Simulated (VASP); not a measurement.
# Bi2Te3: vibrations by perturbation theory with LDA

Crystal: Bi2Te3.

```
Bi Te
1.0
     2.17665    1.25669    9.95744
    -2.17665    1.25669    9.95744
     0.00000   -2.51338    9.95744
Bi Te
2 3
Direct
  0.40025 0.40025 0.40025
  0.59975 0.59975 0.59975
  0.00000 0.00000 0.00000
  0.20899 0.20899 0.20899
  0.79101 0.79101 0.79101
```

```json
{
 "Program": "VASP 6.6.1",
 "Task": "vibrations by perturbation theory",
 "Functional": "LDA",
 "Potentials or basis": "VASP PAW LDA potentials, release 64 (Bi_d, Te)",
 "Cutoff": "520 eV",
 "k mesh": "9 × 9 × 9",
 "Occupations": "gaussian, width 0.05 eV",
 "Spin": "no spin polarisation",
 "Dipole correction": "no",
 "Further INCAR settings": "ALGO = Normal; EDIFF = 1e-08; NBANDS = 32; IBRION = 8; NSW = 1"
}
```

| Property | Result |
| --- | --- |
| Highest phonon frequency at Γ, LO-TO splitting left out | 141 cm⁻¹ |

Phonon frequencies in cm⁻¹ (negative: imaginary):
```
              q point                                       frequencies
(0.000, 0.000, 0.000)  0 0 0 43 43 65 72 72 101 101 105 113 113 129 141
```

Run time: 120 min on 4 MPI ranks on Intel(R) Xeon(R) 6975P-C (Granite Rapids) (shared host), peak memory 4 GiB a rank.
